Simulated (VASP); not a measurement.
A run of VASP 6.6.1 is set up as follows.

The input POSCAR:

```
GaP
1.0
    0.0170328125      2.7252500000      2.7252500000
    2.7252500000      0.0170328125      2.7252500000
    2.7422828125      2.7422828125      0.0000000000
Ga P
1 1
Direct
    0.0000000000      0.0000000000      0.0000000000
    0.7500000000      0.7500000000      0.7500000000
```

Contents of INCAR.step1:

```
PREC = Accurate
ENCUT = 520
ISMEAR = 0
SIGMA = 0.05
LREAL = False
LASPH = True
NELM = 60
NBANDS = 16
GGA = PE
ALGO = Normal
EDIFF = 1E-4
LWAVE = True
LCHARG = False
```

INCAR.step2

```
PREC = Accurate
ENCUT = 520
EDIFF = 1E-7
ISMEAR = 0
SIGMA = 0.05
LREAL = False
LASPH = True
NELM = 60
ALGO = Normal
ISIF = 2
LWAVE = False
LCHARG = False
METAGGA = R2SCAN
LMIXTAU = True
NBANDS = 16
ISTART = 1
```

The input KPOINTS:

```
Automatic mesh
0
Gamma
  8 8 8
```

Potentials or basis: VASP PAW PBE potentials, release 64 (Ga_d, P).

The run is started by

```bash
$ cat potpaw_PBE.64/Ga_d/POTCAR potpaw_PBE.64/P/POTCAR > POTCAR
$ cp INCAR.step1 INCAR
$ mpirun -np 1 vasp_std > vasp.out
$ cp INCAR.step2 INCAR
$ mpirun -np 1 vasp_std > vasp.out
```

What does it give for the largest force?

0.091 eV/Å.

Estimate the pressure.

0.0 GPa.

What does it give for the band gap on the k mesh?

1.86 eV (least direct gap 2.32 eV).

Stress tensor (GPa, compression positive):
```
 0.01 -1.19  0.00
-1.19  0.01  0.00
 0.00  0.00  0.00
```

Caveat: the cell differs from its parent crystal (strain +0.0125 x Voigt [0, 0, 0, 0, 0, 1]); the PAW data sets were made with another functional, which shifts forces and pressure a little. A k mesh can miss the band edges.

Run time: the r2SCAN single point behind this (2 atoms in its input) needed 2.8 min on one MPI rank of Intel Xeon 6975P-C (Granite Rapids). The host was shared with other jobs.
